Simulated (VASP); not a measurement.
A run of VASP 6.6.1:

Contents of INCAR:

```
ALGO = Fast
EDIFF = 1E-6
ENCUT = 520
GGA = PE
ISIF = 2
ISMEAR = 0
LASPH = T
LCHARG = F
LREAL = F
LWAVE = F
NBANDS = 31
NELM = 100
PREC = Accurate
SIGMA = 0.15
```

The input KPOINTS:

```
k-points
0
Gamma
  14 14 14
```

File POSCAR:

```
SiW3
1.0
   -2.6037661906      2.5777285287      2.5777285287
    2.6037661906     -2.6298038525      2.6298038525
    2.6037661906      2.6298038525     -2.6298038525
Si W
1 3
Direct
    0.0000000000      0.0000000000      0.0000000000
    0.5000000000      0.5000000000      0.0000000000
    0.5000000000      0.0000000000      0.5000000000
    0.0000000000      0.5000000000      0.5000000000
```

Potentials or basis: VASP PAW PBE potentials, release 64 (Si, W_sv).

Launch:

```bash
$ cat potpaw_PBE.64/Si/POTCAR potpaw_PBE.64/W_sv/POTCAR > POTCAR
$ mpirun -np 1 vasp_std > vasp.out
```

Hardware: 1 thread of Intel(R) Xeon(R) 6975P-C (Granite Rapids) (shared host).

Question: Estimate the wall time of this run.

Answer: It took 8.3 min on 1 thread of Intel(R) Xeon(R) 6975P-C (Granite Rapids), on a shared host, peak memory 0.77 GiB. Counts: scf iterations 17, k points 428.
